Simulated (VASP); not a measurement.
# ZnCd2Se2 in VASP: a series of runs

The runs below take ZnCd2Se2 through single point, relaxation of the atoms, with PBE.

Program: VASP 6.6.1. These are calculated values, not measurements. Logs are shortened: lines on timing, memory, paths and dates and some standing lists are left out, and cuts for length are marked.

**1. The cell of the first run**

The cell holds a slab with vacuum, 5 atoms: a = 4.150 Å, b = 4.150 Å, c = 23.962 Å, α = 90.00°, β = 90.00°, γ = 90.00°.

**2. Single point, PBE**

Input file INCAR:

```
SYSTEM = ZnCd2Se2
PREC = Accurate
ENCUT = 400
EDIFF = 1E-6
ISMEAR = 0
SIGMA = 0.05
LREAL = .FALSE.
LASPH = .TRUE.
NELM = 120
ALGO = Normal
ISIF = 2
LWAVE = .FALSE.
LCHARG = .TRUE.
LDIPOL = .TRUE.
IDIPOL = 3
DIPOL = 0.5 0.5 0.504
GGA = PE
LELF = .TRUE.
LVHAR = .TRUE.
LVACPOTAV = .TRUE.
NBANDS = 32
GGA_COMPAT = .FALSE.
NELMDL = -8
```

Input file KPOINTS:

```
Automatic mesh
0
G
  14 14 1
  0 0 0
```

Input file POSCAR:

```
ZnCd2Se2
1.0
    4.1504522600      0.0000000000      0.0000000000
    0.0000000000      4.1504522600      0.0000000000
    0.0000000000      0.0000000000     23.9619721003
Cd Se Zn
2 2 1
Direct
    0.0000000000      0.0000000000      0.3755951289
    0.0000000000      0.0000000000      0.6357492263
    0.5000000000      0.0000000000      0.4437497395
    0.0000000000      0.5000000000      0.5611775000
    0.5000000000      0.5000000000      0.5040482426
```

Potentials or basis: VASP PAW PBE potentials, release 64 (Cd, Se, Zn).

Run with:

```
$ cat potpaw_PBE.64/Cd/POTCAR potpaw_PBE.64/Se/POTCAR potpaw_PBE.64/Zn/POTCAR > POTCAR
$ mpirun -np 1 vasp_std > vasp.out
```

OUTCAR:

```text
SYSTEM = ZnCd2Se2
   PREC = Accurate
   ENCUT = 400
   EDIFF = 1E-6
   ISMEAR = 0
   LREAL = .FALSE.
   LASPH = .TRUE.
   NELM = 120
   ISIF = 2
   GGA = PE
   NELMDL = -8

 ion  position               nearest neighbor table
   1  0.000  0.000  0.376-   3 2.64   3 2.64
   2  0.000  0.000  0.636-   4 2.74   4 2.74
   3  0.500  0.000  0.444-   5 2.53   5 2.53   1 2.64   1 2.64
   4  0.000  0.500  0.561-   5 2.49   5 2.49   2 2.74   2 2.74
   5  0.500  0.500  0.504-   4 2.49   4 2.49   3 2.53   3 2.53

  LATTYP: Found a simple tetragonal cell.
 ALAT       =     4.1504522600
 C/A-ratio  =     5.7733400119

  Lattice vectors:

 A1 = (   4.1504522600,   0.0000000000,   0.0000000000)
 A2 = (   0.0000000000,   4.1504522600,   0.0000000000)
 A3 = (   0.0000000000,   0.0000000000,  23.9619721003)

Analysis of symmetry for initial positions (statically):
=====================================================================
 Subroutine PRICEL returns:
 Original cell was already a primitive cell.

 Routine SETGRP: Setting up the symmetry group for a
 simple tetragonal supercell.

 Subroutine GETGRP returns: Found  4 space group operations
 (whereof  4 operations were pure point group operations)
 out of a pool of 16 trial point group operations.

The static configuration has the point symmetry C_2v.

Analysis of symmetry for dynamics (positions and initial velocities):
=====================================================================
 Subroutine PRICEL returns:
 Original cell was already a primitive cell.

 Routine SETGRP: Setting up the symmetry group for a
 simple tetragonal supercell.

 Subroutine GETGRP returns: Found  4 space group operations
 (whereof  4 operations were pure point group operations)
 out of a pool of 16 trial point group operations.

The dynamic configuration has the point symmetry C_2v.

 Subroutine INISYM returns: Found  4 space group operations
 (whereof  4 operations are pure point group operations),
 and found     1 'primitive' translations

----------------------------------------------------------------------------------------

                                     Primitive cell

  volume of cell :     412.7750

  direct lattice vectors                    reciprocal lattice vectors
     4.150452260  0.000000000  0.000000000     0.240937598  0.000000000  0.000000000
     0.000000000  4.150452260  0.000000000     0.000000000  0.240937598  0.000000000
     0.000000000  0.000000000 23.961972100     0.000000000  0.000000000  0.041732792

  length of vectors
     4.150452260  4.150452260 23.961972100     0.240937598  0.240937598  0.041732792

  position of ions in fractional coordinates (direct lattice)
     0.000000000  0.000000000  0.375595129
     0.000000000  0.000000000  0.635749226
     0.500000000  0.000000000  0.443749739
     0.000000000  0.500000000  0.561177500
     0.500000000  0.500000000  0.504048243

  ion indices of the primitive-cell ions
   primitive index   ion index
                 1           1
                 2           2
                 3           3
                 4           4
                 5           5

----------------------------------------------------------------------------------------

 KPOINTS: Automatic mesh

Automatic generation of k-mesh.
 Grid dimensions read from file:
 generate k-points for:   14   14    1

 Generating k-lattice:

  Cartesian coordinates                     Fractional coordinates (reciprocal lattice)
     0.017209828  0.000000000  0.000000000     0.071428571  0.000000000  0.000000000
     0.000000000  0.017209828  0.000000000     0.000000000  0.071428571  0.000000000
     0.000000000  0.000000000  0.041732792     0.000000000  0.000000000  1.000000000

  Length of vectors
     0.017209828  0.017209828  0.041732792

  Shift w.r.t. Gamma in fractional coordinates (k-lattice)
     0.000000000  0.000000000  0.000000000

 Subroutine IBZKPT returns following result:
 ===========================================

 Found     64 irreducible k-points:

 Following reciprocal coordinates:
            Coordinates               Weight
  0.000000  0.000000  0.000000      1.000000
  0.071429  0.000000  0.000000      2.000000
  0.000000  0.071429  0.000000      2.000000
  0.142857  0.000000  0.000000      2.000000
  0.000000  0.142857  0.000000      2.000000
  0.214286  0.000000  0.000000      2.000000
[... 16 lines left out ...]
  0.357143  0.071429  0.000000      4.000000
 -0.071429  0.357143  0.000000      4.000000
 [... further k-points ...]
   k-points           NKPTS =     64   k-points in BZ     NKDIM =     64   number of bands    NBANDS=     32
   number of dos      NEDOS =    301   number of ions     NIONS =      5
   total plane-waves  NPLWV = 125440
   dimension x,y,z NGX =    28 NGY =   28 NGZ =  160
   dimension x,y,z NGXF=    56 NGYF=   56 NGZF=  320
   ions per type =               2   2   1
   NGX,Y,Z   is equivalent  to a cutoff of  11.22, 11.22, 11.10 a.u.
   NGXF,Y,Z  is equivalent  to a cutoff of  22.43, 22.43, 22.20 a.u.
 SYSTEM =  ZnCd2Se2
   PREC   = accura    normal or accurate (medium, high low for compatibility)
   ISTART =      0    job   : 0-new  1-cont  2-samecut
   ICHARG =      2    charge: 1-file 2-atom 10-const
   ISPIN  =      1    spin polarized calculation?
   LNONCOLLINEAR =      F non collinear calculations
   LSORBIT =      F    spin-orbit coupling
   LASPH  =      T    aspherical Exc in radial PAW
   ENCUT  =  400.0 eV  29.40 Ry    5.42 a.u.   6.77  6.77 39.08*2*pi/ulx,y,z
   NELM   =    120;   NELMIN=  2; NELMDL= -8     # of ELM steps
   EDIFF  = 0.1E-05   stopping-criterion for ELM
   LREAL  =      F    real-space projection
   EDIFFG = 0.1E-04   stopping-criterion for IOM
   NSW    =      0    number of steps for IOM
   IBRION =     -1    ionic relax: 0-MD 1-quasi-New 2-CG
   NFREE  =      0    steps in history (QN), initial steepest desc. (CG)
   ISIF   =      2    stress and relaxation
   ISYM   =      2    0-nonsym 1-usesym 2-fastsym
   POTIM  = 0.5000    time-step for ionic-motion
   TEBEG  =    0.0;   TEEND  =   0.0 temperature during run
   PSTRESS=    0.0 pullay stress
   NELECT =      48.0000    total number of electrons
   NUPDOWN=      -1.0000    fix difference up-down
   EMIN   =  10.00;   EMAX   =-10.00  energy-range for DOS
   EFERMI =   0.00;   METHOD = LEGACY
   ISMEAR =     0;   SIGMA  =   0.05  broadening in eV -4-tet -1-fermi 0-gaus
   EFERMI_NEDOS =   21; number of points for ismear=-14 and -15
   IALGO  =     38    algorithm
   IMIX   =      4    mixing-type and parameters
     AMIX     =   0.40;   BMIX     =  1.00
     AMIX_MAG =   1.60;   BMIX_MAG =  1.00
  volume/ion in A,a.u.               =      82.56       557.11
  Fermi-wavevector in a.u.,A,eV,Ry     =   0.799069  1.510021  8.687466  0.638511
  Thomas-Fermi vector in A             =   1.906101
   LORBIT       =      0    0 simple, 1 ext, 2 COOP (PROOUT), +10 PAW based schemes
   GGA     = PE    functional components
   LHFCALC =     F    Hartree Fock is set to
   AEXX    =    0.0000 exact exchange contribution
   IVDW    =     0    specifies the selected vdW correction
   LEPSILON=     F    determine dielectric tensor
   LRPA    =     F    only Hartree local field effects (RPA)
 non-spin polarized calculation
 Gauss-broadening in eV      SIGMA  =   0.05
  energy-cutoff  :      400.00
  volume of cell :      412.78
 maximum number of plane-waves:      7580
   NGX = 13   NGY = 13   NGZ = 79

 dipolmoment           0.000000      0.000000     -0.011578 electrons x Angstroem

 number of electron      47.9999986 magnetization

 dipolmoment           0.000000      0.000000      0.015204 electrons x Angstroem

 Free energy of the ion-electron system (eV)
  ---------------------------------------------------
  ext. energy  EPLUGINS =         0.00000000
  ---------------------------------------------------
  free energy    TOTEN  =        -9.82321675 eV

  energy without entropy =       -9.81768256  energy(sigma->0) =       -9.82044966

 E-fermi :  -2.2187     XC(G=0):  -3.6913

 val. band max:       -2.2217325908   @ k =  -0.2143   0.5000   0.0000
 cond. band min:      -2.2028134858   @ k =   0.0714   0.0714   0.0000
 fundamental gap:      0.0189191050
 Fermi energy:        -2.2186631044

 k-point     1 :       0.0000    0.0000    0.0000
  band No.  band energies     occupation
      1     -15.8070      2.00000
      2     -15.2833      2.00000
      3     -11.0027      2.00000
      4     -10.9337      2.00000
      5     -10.8307      2.00000
      6     -10.8033      2.00000
[... 24 lines left out ...]
     31       2.3400      0.00000
     32       2.8512      0.00000

 k-point     2 :       0.0714    0.0000    0.0000
  band No.  band energies     occupation
      1     -15.7937      2.00000
      2     -15.2781      2.00000
      3     -11.0007      2.00000
      4     -10.9237      2.00000
      5     -10.8267      2.00000
      6     -10.8030      2.00000
[... 24 lines left out ...]
     31       2.3981      0.00000
     32       2.6586      0.00000

 k-point     3 :       0.0000    0.0714    0.0000
  band No.  band energies     occupation
      1     -15.7928      2.00000
      2     -15.2800      2.00000
      3     -11.0024      2.00000
      4     -10.9308      2.00000
      5     -10.8272      2.00000
      6     -10.8055      2.00000
[... 24 lines left out ...]
     31       2.3989      0.00000
     32       2.5938      0.00000

 k-point     4 :       0.1429    0.0000    0.0000
  band No.  band energies     occupation
      1     -15.7558      2.00000
      2     -15.2637      2.00000
      3     -10.9935      2.00000
      4     -10.8969      2.00000
      5     -10.8148      2.00000
      6     -10.8024      2.00000
[... 24 lines left out ...]
     31       2.1232      0.00000
     32       2.5254      0.00000

 k-point     5 :       0.0000    0.1429    0.0000
  band No.  band energies     occupation
      1     -15.7519      2.00000
      2     -15.2715      2.00000
      3     -11.0014      2.00000
      4     -10.9231      2.00000
      5     -10.8189      2.00000
      6     -10.8097      2.00000
[... 584 lines left out ...]
     31       2.5496      0.00000
     32       2.7444      0.00000

 k-point    22 :      -0.0714    0.2857    0.0000
  band No.  band energies     occupation
      1     -15.6011      2.00000
      2     -15.2496      2.00000
      3     -10.9945      2.00000
      4     -10.8946      2.00000
      5     -10.8339      2.00000
      6     -10.7862      2.00000
[... 24 lines left out ...]
     31       2.5728      0.00000
     32       2.7418      0.00000

 k-point    23 :       0.3571    0.0714    0.0000
  band No.  band energies     occupation
      1     -15.5558      2.00000
      2     -15.2035      2.00000
      3     -10.9459      2.00000
      4     -10.8192      2.00000
      5     -10.7874      2.00000
      6     -10.7722      2.00000
[... 24 lines left out ...]
     31       2.7233      0.00000
     32       3.0642      0.00000

 k-point    24 :      -0.0714    0.3571    0.0000
  band No.  band energies     occupation
      1     -15.5223      2.00000
      2     -15.2531      2.00000
      3     -10.9927      2.00000
      4     -10.8870      2.00000
      5     -10.8440      2.00000
      6     -10.7928      2.00000
[... 24 lines left out ...]
     31       2.7422      0.00000
     32       3.0020      0.00000

 [... further k-points ...]

------------------------ aborting loop because EDIFF is reached ----------------------------------------

  FORCE on cell =-STRESS in cart. coord.  units (eV):
  Direction    XX          YY          ZZ          XY          YZ          ZX
  --------------------------------------------------------------------------------------
  -------------------------------------------------------------------------------------
  Total        0.2377922     -0.5055240      0.3756514      0.0000000      0.0000000      0.0000000
  in kB        0.9229852     -1.9621805      1.4580829      0.0000000      0.0000000      0.0000000
  external PRESSURE =       0.1396292 kB  Pullay stress =       0.0000000 kB

 VOLUME and BASIS-vectors are now :
 -----------------------------------------------------------------------------
  energy-cutoff  :      400.00
  volume of cell :      412.78
      direct lattice vectors                 reciprocal lattice vectors
     4.150452260  0.000000000  0.000000000     0.240937598  0.000000000  0.000000000
     0.000000000  4.150452260  0.000000000     0.000000000  0.240937598  0.000000000
     0.000000000  0.000000000 23.961972100     0.000000000  0.000000000  0.041732792

 POSITION                                       TOTAL-FORCE (eV/Angst)
 -----------------------------------------------------------------------------------
      0.00000      0.00000      9.00000         0.000000      0.000000     -0.336976
      0.00000      0.00000     15.23381         0.000000      0.000000      0.033886
      2.07523      0.00000     10.63312         0.000000      0.000000      0.316801
      0.00000      2.07523     13.44692         0.000000      0.000000      0.020478
      2.07523      2.07523     12.07799         0.000000      0.000000     -0.034189
 -----------------------------------------------------------------------------------
    total drift:                                0.000000      0.000000     -0.000615

  FREE ENERGIE OF THE ION-ELECTRON SYSTEM (eV)
  ---------------------------------------------------
  free  energy   TOTEN  =        -9.8232167502 eV

  energy  without entropy=       -9.8176825625  energy(sigma->0) =       -9.82044966

 vacuum level on the upper side and lower side of the slab         2.097         1.937
```

It took 28 min on 1 thread of Intel Xeon 8259CL, shared host; peak memory 0.75 GiB.

Results:

| Quantity | Value |
| --- | --- |
| Free energy | -9.8232 eV |
| Largest force | 0.337 eV/Å |
| Band gap on the k mesh | zero (bands 24 and 25 overlap by 0.75 eV) |

Forces in eV/Å, atoms in the order of the input:
```
Cd   0.000  0.000 -0.337
Cd   0.000  0.000  0.034
Se   0.000  0.000  0.317
Se   0.000  0.000  0.020
Zn   0.000  0.000 -0.034
```

**3. Relaxation of the atoms, PBE**

Input file INCAR:

```
SYSTEM = ZnCd2Se2
  PREC = Accurate
  ENCUT = 450
  EDIFF = 1E-7
  ISMEAR = 0
  SIGMA = 0.05
  LREAL = .FALSE.
  LASPH = .TRUE.
  NELM = 120
  ALGO = Normal
  ISIF = 2
  LWAVE = .FALSE.
  LCHARG = .FALSE.
  LDIPOL = .TRUE.
  IDIPOL = 3
  DIPOL = 0.5 0.5 0.500
  GGA = PE
  IBRION = 2
  NSW = 60
  EDIFFG = -0.04
  GGA_COMPAT = .FALSE.
  NELMIN = 4
  NELMDL = -8
```

Input file KPOINTS:

```
regular mesh
0
G
  6 6 1
  0 0 0
```

Input file POSCAR:

```
ZnCd2Se2
1.0
    4.1504522600      0.0000000000      0.0000000000
    0.0000000000      4.1504522600      0.0000000000
    0.0000000000      0.0000000000     23.9619721003
Cd Se Zn
2 2 1
Selective dynamics
Direct
    0.0000000000      0.0000000000      0.3755951289  F F F
    0.0000000000      0.0000000000      0.6244048711  T T T
    0.5000000000      0.0000000000      0.4437497395  F F F
    0.0000000000      0.5000000000      0.5562502605  T T T
    0.5000000000      0.5000000000      0.5000000000  T T T
```

Potentials or basis: VASP PAW PBE potentials, release 64 (Cd, Se, Zn).

Run with:

```
$ cat potpaw_PBE.64/Cd/POTCAR potpaw_PBE.64/Se/POTCAR potpaw_PBE.64/Zn/POTCAR > POTCAR
$ mpirun -np 1 vasp_std > vasp.out
```

It took 54 min on 1 thread of Intel Xeon 8259CL, shared host; peak memory 0.52 GiB.

It converged, with:

* Free energy: -9.8283 eV
* Energy gained by relaxing: 12.9 meV/atom
* Ionic steps: 10
* Band gap on the k mesh: zero (bands 24 and 25 overlap by 0.63 eV)

The path:
```tsv
step	energy change (eV)	largest force on free atoms (eV/Å)	pressure (GPa)
1	0.0000	0.5173	0.68
2	-0.0122	0.4115	0.62
3	-0.0295	0.2593	0.47
4	-0.0297	0.2954	0.45
5	-0.0372	0.2396	0.40
6	-0.0522	0.1951	0.26
7	-0.0508	0.3773	0.00
8	-0.0565	0.2857	0.13
9	-0.0636	0.1001	0.08
10	-0.0645	0.0128	0.05
```

Final structure:
```yaml
crystal:
  lattice:
    - [4.15045, 0.00000, 0.00000]
    - [0.00000, 4.15045, 0.00000]
    - [0.00000, 0.00000, 23.96197]
  atoms:
    - { symbol: Cd, position: [0.00000, 0.00000, 0.37560] }
    - { symbol: Cd, position: [0.00000, 0.00000, 0.63675] }
    - { symbol: Se, position: [0.50000, 0.00000, 0.44375] }
    - { symbol: Se, position: [0.00000, 0.50000, 0.56180] }
    - { symbol: Zn, position: [0.50000, 0.50000, 0.50411] }
```

Levels at points of the mesh, in eV from the Fermi level:
| k point | band 22 | band 23 | band 24 | band 25 | band 26 | band 27 |
| --- | --- | --- | --- | --- | --- | --- |
| (0.00, 0.00, 0.00) | -1.55 | -1.40 | -1.27 | 0.06 | 1.93 | 2.46 |
| (0.50, 0.00, 0.00) | -1.90 | -1.27 | -0.40 | 0.45 | 0.93 | 2.38 |
| (0.00, 0.50, 0.00) | -1.83 | -1.55 | -0.43 | 0.54 | 0.86 | 2.38 |
| (0.50, 0.50, 0.00) | -3.09 | -2.88 | 0.55 | 1.00 | 1.36 | 1.58 |
